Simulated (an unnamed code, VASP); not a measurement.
SnO2: VASP beside the unnamed code

```xyz
6
Lattice="4.9625 0.0000 0.0000 0.0000 4.9644 0.0000 0.0000 0.0000 3.0631" Properties=species:S:1:pos:R:3 pbc="T T T"
Sn    2.4813    2.4822    1.5315
Sn    0.0000    0.0000    0.0000
O     1.5210    1.5224    0.0000
O     4.0023    0.9598    1.5315
O     0.9603    4.0046    1.5315
O     3.4415    3.4420    0.0000
```

Alike in both runs: task single point; functional PBEsol; k mesh 6 × 6 × 10; occupations gaussian, width 0.05 eV; no spin polarisation.

|  | VASP | unnamed code |
| --- | --- | --- |
| version | VASP 6.6.1 | unnamed code |
| potentials or method | VASP PAW PBE potentials, release 64 (Sn_d, O) | scalar-relativistic, plane waves, PAW |
| plane-wave cutoff (eV) | 600 | 420 |
| valence electrons in the cell | 52 | 52 |

VASP gave:

```
gap on the k mesh at the Fermi level (eV)                     : 0.92
pressure (GPa)                                                : -1.3
traceless stress, the component that is largest in VASP (GPa) : 11.76
rms of the force components (eV/Å)                            : 0.042
```

Task: What did the unnamed code give for the same quantities?

Result: gap on the k mesh at the Fermi level (eV): 0.92; pressure (GPa): -1.7; traceless stress, the component that is largest in VASP (GPa): 11.46; rms of the force components (eV/Å): 0.024.

VASP's potentials were made for PBE, not for PBEsol. Atom by atom the forces differ by 0.018 eV/Å (rms over components). With one functional, cell and mesh, what is left measures potentials, basis and numerics.

Cost of the runs:

|  | VASP | unnamed code |
| --- | --- | --- |
| wall time | not given | 13 s |
| run on | 1 core | 1 thread |
| processor | virtual AMD Turin | Arm Neoverse V2 |
| launch command | `mpirun -np 1 vasp_std > vasp.out` | `dft run input.yaml --threads 1 --pin off --max-ram 2560MiB --backend cpu --events-out ev --progress --plain --runs-dir out` |

Each run was timed once on a host shared with other jobs, which can slow it. A time includes anything else that the run computed. The unnamed code was a development build.
